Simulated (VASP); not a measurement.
# Na (I4/mmm) in VASP: single point with PBEsol

Aim: the single point of Na with PBEsol.

Program: VASP 6.6.1. These are calculated values, not measurements. Logs are shortened: lines on timing, memory, paths and dates and some standing lists are left out, and cuts for length are marked.

## 1. The cell of the first run

The structure is tetragonal, space group I4/mmm (No. 139). Conventional cell: a = 4.242 Å, b = 4.242 Å, c = 4.041 Å, α = 90.00°, β = 90.00°, γ = 90.00°. Within 4.8 Å of Na (site symmetry 4/mmm) lie 14 Na at 3.62 to 4.24 Å.

## 2. Single point, PBEsol

INCAR

```
PREC = Accurate
ENCUT = 520
EDIFF = 1E-7
ISMEAR = 0
SIGMA = 0.1
LREAL = F
LASPH = T
NELM = 60
ALGO = Normal
ISIF = 2
LWAVE = F
LCHARG = T
GGA = PS
LELF = T
LVHAR = T
NBANDS = 10
```

KPOINTS

```
Automatic mesh
0
Gamma
  14 14 14
```

POSCAR

```
Na
1.0
   -2.1208279286      2.1208279286      2.0205160659
    2.1208279286     -2.1208279286      2.0205160659
    2.1208279286      2.1208279286     -2.0205160659
Na
1
Direct
    0.0000000000      0.0000000000      0.0000000000
```

Potentials or basis: VASP PAW PBE potentials, release 64 (Na_pv).

Launch:

```bash
$ cat potpaw_PBE.64/Na_pv/POTCAR > POTCAR
$ mpirun -np 1 vasp_std > vasp.out
```

OUTCAR:

```text
PREC = Accurate
   ENCUT = 520
   EDIFF = 1E-7
   ISMEAR = 0
   LREAL = F
   LASPH = T
   NELM = 60
   ISIF = 2
   GGA = PS

 ion  position               nearest neighbor table
   1  0.000  0.000  0.000-

  LATTYP: Found a body centered tetragonal cell.
 ALAT       =     4.2416558572
 C/A-ratio  =     0.9527015552

  Lattice vectors:

 A1 = (  -2.1208279286,   2.1208279286,   2.0205160659)
 A2 = (   2.1208279286,  -2.1208279286,   2.0205160659)
 A3 = (   2.1208279286,   2.1208279286,  -2.0205160659)

Analysis of symmetry for initial positions (statically):
=====================================================================
 Subroutine PRICEL returns:
 Original cell was already a primitive cell.

 Routine SETGRP: Setting up the symmetry group for a
 body centered tetragonal supercell.

 Subroutine GETGRP returns: Found 16 space group operations
 (whereof 16 operations were pure point group operations)
 out of a pool of 16 trial point group operations.

The static configuration has the point symmetry D_4h.

Analysis of symmetry for dynamics (positions and initial velocities):
=====================================================================
 Subroutine PRICEL returns:
 Original cell was already a primitive cell.

 Routine SETGRP: Setting up the symmetry group for a
 body centered tetragonal supercell.

 Subroutine GETGRP returns: Found 16 space group operations
 (whereof 16 operations were pure point group operations)
 out of a pool of 16 trial point group operations.

The dynamic configuration has the point symmetry D_4h.

 Subroutine INISYM returns: Found 16 space group operations
 (whereof 16 operations are pure point group operations),
 and found     1 'primitive' translations

----------------------------------------------------------------------------------------

                                     Primitive cell

  volume of cell :      36.3524

  direct lattice vectors                    reciprocal lattice vectors
    -2.120827929  2.120827929  2.020516066     0.000000000  0.235756986  0.247461531
     2.120827929 -2.120827929  2.020516066     0.235756986  0.000000000  0.247461531
     2.120827929  2.120827929 -2.020516066     0.235756986  0.235756986  0.000000000

  length of vectors
     3.616394251  3.616394251  3.616394251     0.341787311  0.341787311  0.333410727

  position of ions in fractional coordinates (direct lattice)
     0.000000000  0.000000000  0.000000000
[... 80 lines left out ...]
   IBRION =     -1    ionic relax: 0-MD 1-quasi-New 2-CG
   NFREE  =      0    steps in history (QN), initial steepest desc. (CG)
   ISIF   =      2    stress and relaxation
   ISYM   =      2    0-nonsym 1-usesym 2-fastsym
   POTIM  = 0.5000    time-step for ionic-motion
   TEBEG  =    0.0;   TEEND  =   0.0 temperature during run
   PSTRESS=    0.0 pullay stress
   NELECT =       7.0000    total number of electrons
   NUPDOWN=      -1.0000    fix difference up-down
   EMIN   =  10.00;   EMAX   =-10.00  energy-range for DOS
   EFERMI =   0.00;   METHOD = LEGACY
   ISMEAR =     0;   SIGMA  =   0.10  broadening in eV -4-tet -1-fermi 0-gaus
   EFERMI_NEDOS =   21; number of points for ismear=-14 and -15
   IALGO  =     38    algorithm
   IMIX   =      4    mixing-type and parameters
     AMIX     =   0.40;   BMIX     =  1.00
     AMIX_MAG =   1.60;   BMIX_MAG =  1.00
  volume/ion in A,a.u.               =      36.35       245.32
  Fermi-wavevector in a.u.,A,eV,Ry     =   0.945358  1.786468 12.159559  0.893702
  Thomas-Fermi vector in A             =   2.073252
   LORBIT       =      0    0 simple, 1 ext, 2 COOP (PROOUT), +10 PAW based schemes
   GGA     = PS    functional components
   LHFCALC =     F    Hartree Fock is set to
   AEXX    =    0.0000 exact exchange contribution
   IVDW    =     0    specifies the selected vdW correction
   LEPSILON=     F    determine dielectric tensor
   LRPA    =     F    only Hartree local field effects (RPA)
 non-spin polarized calculation
 Gauss-broadening in eV      SIGMA  =   0.10
  energy-cutoff  :      520.00
  volume of cell :       36.35
 maximum number of plane-waves:      1000
   NGX = 13   NGY = 13   NGZ = 13

 number of electron       6.9999998 magnetization

 Free energy of the ion-electron system (eV)
  ---------------------------------------------------
  ext. energy  EPLUGINS =         0.00000000
  ---------------------------------------------------
  free energy    TOTEN  =        -1.40055190 eV

  energy without entropy =       -1.39849639  energy(sigma->0) =       -1.39952415

 E-fermi :   0.3479     XC(G=0):  -6.5529

 val. band max:        0.3102055974   @ k =  -0.0714   0.4286   0.0714
 cond. band min:       0.3863549558   @ k =   0.5000   0.3571   0.0000
 fundamental gap:      0.0761493584
 Fermi energy:         0.3479294761

 k-point     1 :       0.0000    0.0000    0.0000
  band No.  band energies     occupation
      1     -24.4088      2.00000
      2     -24.4084      2.00000
      3     -24.4084      2.00000
      4      -2.9577      2.00000
      5      11.7325      0.00000
      6      12.4941      0.00000
      7      12.4941      0.00000
      8      12.8747      0.00000
      9      13.4167      0.00000
     10      13.4192      0.00000
[... 287 lines left out ...]
 k-point    24 :       0.2857    0.1429   -0.0000
  band No.  band energies     occupation
      1     -24.4399      2.00000
      2     -24.4203      2.00000
      3     -24.4117      2.00000
      4      -0.3897      2.00000
      5       4.3201      0.00000
      6       6.6232      0.00000
      7       9.0103      0.00000
      8      11.1561      0.00000
      9      13.0894      0.00000
     10      14.1308      0.00000

 [... further k-points ...]

------------------------ aborting loop because EDIFF is reached ----------------------------------------

  FORCE on cell =-STRESS in cart. coord.  units (eV):
  Direction    XX          YY          ZZ          XY          YZ          ZX
  --------------------------------------------------------------------------------------
  -------------------------------------------------------------------------------------
  Total       -0.0054767     -0.0054767     -0.0010835      0.0000000      0.0000000      0.0000000
  in kB       -0.2413791     -0.2413791     -0.0477518      0.0000000      0.0000000      0.0000000
  external PRESSURE =      -0.1768366 kB  Pullay stress =       0.0000000 kB

 VOLUME and BASIS-vectors are now :
 -----------------------------------------------------------------------------
  energy-cutoff  :      520.00
  volume of cell :       36.35
      direct lattice vectors                 reciprocal lattice vectors
    -2.120827929  2.120827929  2.020516066     0.000000000  0.235756986  0.247461531
     2.120827929 -2.120827929  2.020516066     0.235756986  0.000000000  0.247461531
     2.120827929  2.120827929 -2.020516066     0.235756986  0.235756986  0.000000000

 POSITION                                       TOTAL-FORCE (eV/Angst)
 -----------------------------------------------------------------------------------
      0.00000      0.00000      0.00000         0.000000      0.000000      0.000000
 -----------------------------------------------------------------------------------
    total drift:                               -0.000000     -0.000000     -0.000000

  FREE ENERGIE OF THE ION-ELECTRON SYSTEM (eV)
  ---------------------------------------------------
  free  energy   TOTEN  =        -1.4005519036 eV

  energy  without entropy=       -1.3984963922  energy(sigma->0) =       -1.39952415
```

Wall time 84 s (1 thread of Intel Xeon 8259CL, shared host); peak memory 0.2 GiB.

Results:

```
Free energy            : -1.4006 eV
Pressure               : 0.0 GPa
Band gap on the k mesh : zero (an odd number of electrons rules out a gap without spin polarisation)
```

Caveat: the PAW data sets were made with another functional, which shifts forces and pressure a little.
